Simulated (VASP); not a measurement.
# Pt (P-1) in VASP: single point with LDA

Aim: the single point of Pt with LDA.

All numbers are computed with VASP 6.6.1; they aren't measurements. Logs are shortened: lines on timing, memory, paths and dates and some standing lists are left out, and cuts for length are marked.

## 1. The cell of the first run

The typed cell holds 1 atom: a = 2.795 Å, b = 2.791 Å, c = 2.741 Å, α = 60.63°, β = 61.74°, γ = 60.44°.

## 2. Single point, LDA

File INCAR:

```
ALGO = Normal
EDIFF = 1E-6
ENCUT = 500
GGA_COMPAT = F
ISIF = 2
ISMEAR = 1
LASPH = T
LCHARG = F
LREAL = F
LWAVE = F
NBANDS = 11
NELM = 120
PREC = Accurate
SIGMA = 0.1
```

File KPOINTS:

```
k-points
0
Gamma
  8 8 9
```

File POSCAR:

```
Pt
1.0
   -0.0426007655      1.9478356133      2.0039388081
    1.9613781092     -0.0243905159      1.9857285585
    1.9540559461      1.9223032006     -0.0170683528
Pt
1
Direct
    0.0000000000      0.0000000000      0.0000000000
```

Potentials or basis: VASP PAW LDA potentials, release 64 (Pt).

Started as:

```sh
> cat potpaw_LDA.64/Pt/POTCAR > POTCAR
> mpirun -np 1 vasp_std > vasp.out
```

OUTCAR:

```text
EDIFF = 1E-6
   ENCUT = 500
   ISIF = 2
   ISMEAR = 1
   LASPH = T
   LREAL = F
   NELM = 120
   PREC = Accurate

 ion  position               nearest neighbor table
   1  0.000  0.000  0.000-

  LATTYP: Found a triclinic cell.
 ALAT       =     4.8313402736
 B/A-ratio  =     0.5781010645
 C/A-ratio  =     0.8193392787
 COS(alpha) =     0.0050207618
 COS(beta)  =     0.4228222246
 COS(gamma) =     0.8610073227

  Lattice vectors:

 A1 = (  -2.0113010378,   3.9189198457,  -1.9845866617)
 A2 = (  -0.0073221631,   1.9466937165,  -2.0027969113)
 A3 = (  -3.9580348208,   0.0499229286,   0.0352786024)

Analysis of symmetry for initial positions (statically):
=====================================================================
 Subroutine PRICEL returns:
 Original cell was already a primitive cell.

 Routine SETGRP: Setting up the symmetry group for a
 triclinic supercell.

 Subroutine GETGRP returns: Found  2 space group operations
 (whereof  2 operations were pure point group operations)
 out of a pool of  2 trial point group operations.

The static configuration has the point symmetry S_2 .

Analysis of symmetry for dynamics (positions and initial velocities):
=====================================================================
 Subroutine PRICEL returns:
 Original cell was already a primitive cell.

 Routine SETGRP: Setting up the symmetry group for a
 triclinic supercell.

 Subroutine GETGRP returns: Found  2 space group operations
 (whereof  2 operations were pure point group operations)
 out of a pool of  2 trial point group operations.

The dynamic configuration has the point symmetry S_2 .

 Subroutine INISYM returns: Found  2 space group operations
 (whereof  2 operations are pure point group operations),
 and found     1 'primitive' translations

----------------------------------------------------------------------------------------

                                     Primitive cell

  volume of cell :      15.4369

  direct lattice vectors                    reciprocal lattice vectors
    -0.042600765  1.947835613  2.003938808    -0.247248366  0.253528508  0.247330493
     1.961378109 -0.024390516  1.985728558     0.251696677 -0.253617854  0.251868150
     1.954055946  1.922303201 -0.017068353     0.253725938  0.260095427 -0.247419839

  length of vectors
     2.794932763  2.791185571  2.741144937     0.431950034  0.437162210  0.439594199

  position of ions in fractional coordinates (direct lattice)
     0.000000000  0.000000000  0.000000000

  ion indices of the primitive-cell ions
   primitive index   ion index
                 1           1

----------------------------------------------------------------------------------------

 KPOINTS: k-points

Automatic generation of k-mesh.
 Grid dimensions read from file:
 generate k-points for:    8    8    9

 Generating k-lattice:

  Cartesian coordinates                     Fractional coordinates (reciprocal lattice)
    -0.030906046  0.031691064  0.030916312     0.125000000  0.000000000 -0.000000000
     0.031462085 -0.031702232  0.031483519     0.000000000  0.125000000  0.000000000
     0.028191771  0.028899492 -0.027491093     0.000000000  0.000000000  0.111111111

  Length of vectors
     0.053993754  0.054645276  0.048843800

  Shift w.r.t. Gamma in fractional coordinates (k-lattice)
     0.000000000  0.000000000  0.000000000

 Subroutine IBZKPT returns following result:
 ===========================================

 Found    290 irreducible k-points:

 Following reciprocal coordinates:
            Coordinates               Weight
  0.000000  0.000000  0.000000      1.000000
  0.125000  0.000000 -0.000000      2.000000
  0.250000  0.000000 -0.000000      2.000000
  0.375000 -0.000000 -0.000000      2.000000
  0.500000  0.000000 -0.000000      1.000000
  0.000000  0.125000  0.000000      2.000000
[... 16 lines left out ...]
  0.125000  0.375000  0.000000      2.000000
  0.250000  0.375000  0.000000      2.000000
 [... further k-points ...]
   k-points           NKPTS =    290   k-points in BZ     NKDIM =    290   number of bands    NBANDS=     11
   number of dos      NEDOS =    301   number of ions     NIONS =      1
   total plane-waves  NPLWV =   8000
   dimension x,y,z NGX =    20 NGY =   20 NGZ =   20
   dimension x,y,z NGXF=    40 NGYF=   40 NGZF=   40
   ions per type =               1
   NGX,Y,Z   is equivalent  to a cutoff of  11.90, 11.91, 12.13 a.u.
   NGXF,Y,Z  is equivalent  to a cutoff of  23.79, 23.82, 24.26 a.u.
 SYSTEM =  unknown system
   PREC   = accura    normal or accurate (medium, high low for compatibility)
   ISTART =      0    job   : 0-new  1-cont  2-samecut
   ICHARG =      2    charge: 1-file 2-atom 10-const
   ISPIN  =      1    spin polarized calculation?
   LNONCOLLINEAR =      F non collinear calculations
   LSORBIT =      F    spin-orbit coupling
   LASPH  =      T    aspherical Exc in radial PAW
   ENCUT  =  500.0 eV  36.75 Ry    6.06 a.u.   5.10  5.09  5.00*2*pi/ulx,y,z
   NELM   =    120;   NELMIN=  2; NELMDL= -5     # of ELM steps
   EDIFF  = 0.1E-05   stopping-criterion for ELM
   LREAL  =      F    real-space projection
   EDIFFG = 0.1E-04   stopping-criterion for IOM
   NSW    =      0    number of steps for IOM
   IBRION =     -1    ionic relax: 0-MD 1-quasi-New 2-CG
   NFREE  =      0    steps in history (QN), initial steepest desc. (CG)
   ISIF   =      2    stress and relaxation
   ISYM   =      2    0-nonsym 1-usesym 2-fastsym
   POTIM  = 0.5000    time-step for ionic-motion
   TEBEG  =    0.0;   TEEND  =   0.0 temperature during run
   PSTRESS=    0.0 pullay stress
   NELECT =      10.0000    total number of electrons
   NUPDOWN=      -1.0000    fix difference up-down
   EMIN   =  10.00;   EMAX   =-10.00  energy-range for DOS
   EFERMI =   0.00;   METHOD = LEGACY
   ISMEAR =     1;   SIGMA  =   0.10  broadening in eV -4-tet -1-fermi 0-gaus
   EFERMI_NEDOS =   21; number of points for ismear=-14 and -15
   IALGO  =     38    algorithm
   IMIX   =      4    mixing-type and parameters
     AMIX     =   0.40;   BMIX     =  1.00
     AMIX_MAG =   1.60;   BMIX_MAG =  1.00
  volume/ion in A,a.u.               =      15.44       104.17
  Fermi-wavevector in a.u.,A,eV,Ry     =   1.416515  2.676825 27.300290  2.006515
  Thomas-Fermi vector in A             =   2.537841
   LORBIT       =      0    0 simple, 1 ext, 2 COOP (PROOUT), +10 PAW based schemes
   GGA     = CA    functional components
   LHFCALC =     F    Hartree Fock is set to
   AEXX    =    0.0000 exact exchange contribution
   IVDW    =     0    specifies the selected vdW correction
   LEPSILON=     F    determine dielectric tensor
   LRPA    =     F    only Hartree local field effects (RPA)
 non-spin polarized calculation
 Methfessel and Paxton  Order N= 1 SIGMA  =   0.10
  energy-cutoff  :      500.00
  volume of cell :       15.44
 maximum number of plane-waves:       402
   NGX = 11   NGY = 11   NGZ =  9

 number of electron      10.0000001 magnetization

 Free energy of the ion-electron system (eV)
  ---------------------------------------------------
  ext. energy  EPLUGINS =         0.00000000
  ---------------------------------------------------
  free energy    TOTEN  =        -7.47713279 eV

  energy without entropy =       -7.47638524  energy(sigma->0) =       -7.47688361

 E-fermi :  10.6342     XC(G=0): -13.5547

 val. band max:       10.6322591395   @ k =   0.1250  -0.2500   0.4444
 cond. band min:      10.6350816396   @ k =  -0.3750  -0.3750   0.2222
 fundamental gap:      0.0028225001
 Fermi energy:        10.6341575632

 k-point     1 :       0.0000    0.0000    0.0000
  band No.  band energies     occupation
      1       0.7033      2.00000
      2       6.7560      2.00000
      3       6.9559      2.00000
      4       7.2534      2.00000
      5       8.9537      2.00000
      6       9.2741      2.00000
      7      25.3751      0.00000
      8      29.6187      0.00000
      9      30.0866      0.00000
     10      30.8426      0.00000
     11      35.5576      0.00000

 k-point     2 :       0.1250    0.0000   -0.0000
  band No.  band energies     occupation
      1       1.2755      2.00000
      2       6.6156      2.00000
      3       7.0771      2.00000
      4       7.4129      2.00000
      5       8.9301      2.00000
      6       9.1971      2.00000
      7      26.1089      0.00000
      8      27.4601      0.00000
      9      30.9498      0.00000
     10      31.6466      0.00000
     11      36.4386      0.00000

 k-point     3 :       0.2500    0.0000   -0.0000
  band No.  band energies     occupation
      1       2.6216      2.00000
      2       6.6108      2.00000
      3       7.1239      2.00000
      4       7.5379      2.00000
      5       9.3189      2.00000
      6       9.4196      2.00000
      7      23.4483      0.00000
      8      26.9341      0.00000
      9      33.0012      0.00000
     10      33.4945      0.00000
     11      33.9639      0.00000

 k-point     4 :       0.3750   -0.0000   -0.0000
  band No.  band energies     occupation
      1       3.4162      2.00000
      2       6.8768      2.00000
      3       7.3134      2.00000
      4       8.2040      2.00000
      5      10.1601      2.00000
      6      10.2567      2.00000
      7      18.9112      0.00000
      8      25.6876      0.00000
      9      30.8181      0.00000
     10      31.3717      0.00000
     11      36.6290      0.00000
[... 239 lines left out ...]
 k-point    22 :       0.0000    0.3750    0.0000
  band No.  band energies     occupation
      1       3.4874      2.00000
      2       6.7446      2.00000
      3       7.4528      2.00000
      4       8.2808      2.00000
      5      10.1559      2.00000
      6      10.2432      2.00000
      7      19.2192      0.00000
      8      25.5882      0.00000
      9      30.4028      0.00000
     10      31.3490      0.00000
     11      36.4568      0.00000

 k-point    23 :       0.1250    0.3750    0.0000
  band No.  band energies     occupation
      1       3.7847      2.00000
      2       6.6348      2.00000
      3       6.7132      2.00000
      4       7.9286      2.00000
      5      10.2308      2.00000
      6      10.4185      2.00934
      7      20.9342      0.00000
      8      26.5512      0.00000
      9      29.4056      0.00000
     10      30.5707      0.00000
     11      36.2190      0.00000

 k-point    24 :       0.2500    0.3750    0.0000
  band No.  band energies     occupation
      1       4.1522      2.00000
      2       5.2246      2.00000
      3       7.3551      2.00000
      4       9.0323      2.00000
      5      10.3524      2.00050
      6      10.5104      2.07086
      7      22.8114      0.00000
      8      26.1796      0.00000
      9      26.5952      0.00000
     10      30.4957      0.00000
     11      32.5176      0.00000

 [... further k-points ...]

------------------------ aborting loop because EDIFF is reached ----------------------------------------

  FORCE on cell =-STRESS in cart. coord.  units (eV):
  Direction    XX          YY          ZZ          XY          YZ          ZX
  --------------------------------------------------------------------------------------
  -------------------------------------------------------------------------------------
  Total       -1.1407101     -1.0560544     -1.2550215      0.0838149      0.0142901      0.0719661
  in kB     -118.3926969   -109.6063917   -130.2569105      8.6990256      1.4831467      7.4692622
  external PRESSURE =    -119.4186664 kB  Pullay stress =       0.0000000 kB

 VOLUME and BASIS-vectors are now :
 -----------------------------------------------------------------------------
  energy-cutoff  :      500.00
  volume of cell :       15.44
      direct lattice vectors                 reciprocal lattice vectors
    -0.042600765  1.947835613  2.003938808    -0.247248366  0.253528508  0.247330493
     1.961378109 -0.024390516  1.985728558     0.251696677 -0.253617854  0.251868150
     1.954055946  1.922303201 -0.017068353     0.253725938  0.260095427 -0.247419839

 POSITION                                       TOTAL-FORCE (eV/Angst)
 -----------------------------------------------------------------------------------
      0.00000      0.00000      0.00000        -0.000000     -0.000000      0.000000
 -----------------------------------------------------------------------------------
    total drift:                                0.000000      0.000000      0.000000

  FREE ENERGIE OF THE ION-ELECTRON SYSTEM (eV)
  ---------------------------------------------------
  free  energy   TOTEN  =        -7.4771327924 eV

  energy  without entropy=       -7.4763852383  energy(sigma->0) =       -7.47688361
```

Wall time 17 s (1 thread of Intel Xeon 8481C, shared host); peak memory 0.16 GiB.

Results:

```
Free energy            : -7.4771 eV
Pressure               : -11.9 GPa
Band gap on the k mesh : zero (bands 5 and 6 overlap by 2.04 eV)
```

Caveat: the cell stands under tension; spin-orbit coupling is left out, which moves the levels of the heavy elements.
